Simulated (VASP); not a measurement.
Here is a VASP 6.6.1 calculation.

The input INCAR:

```
SYSTEM = Ba
PREC = Accurate
ENCUT = 520
EDIFF = 1E-6
ISMEAR = -1
SIGMA = 0.1
LREAL = .False.
LASPH = .True.
NELM = 100
ALGO = Normal
ISIF = 2
LWAVE = .False.
LCHARG = .False.
GGA = B5
ALDAX = 1.0
AGGAX = 1.0
AGGAC = 1.0
ALDAC = 0.0
NBANDS = 11
```

The input KPOINTS:

```
regular mesh
0
Gamma
  14 14 14
  0 0 0
```

POSCAR

```
Ba
1.0
   -2.6496647425      2.6496647425      2.6496647425
    2.6496647425     -2.6496647425      2.6496647425
    2.6496647425      2.6496647425     -2.6496647425
Ba
1
Direct
    0.0000000000      0.0000000000      0.0000000000
```

Potentials or basis: VASP PAW PBE potentials, release 64 (Ba_sv).

Run with:

```sh
$ cat potpaw_PBE.64/Ba_sv/POTCAR > POTCAR
$ mpirun -np 1 vasp_std > vasp.out
```

(1) Predict the band gap on the k mesh.

(2) What does it give for the pressure?

## Answers

(1) zero (bands 5 and 6 overlap by 0.70 eV).

(2) -0.7 GPa.

Caveat: the PAW data sets were made with another functional, which shifts forces and pressure a little; spin-orbit coupling is left out, which moves the levels of the heavy elements.

The BLYP single point behind this took 38 s on one MPI rank of Intel Xeon 8481C. The host was shared with other jobs.
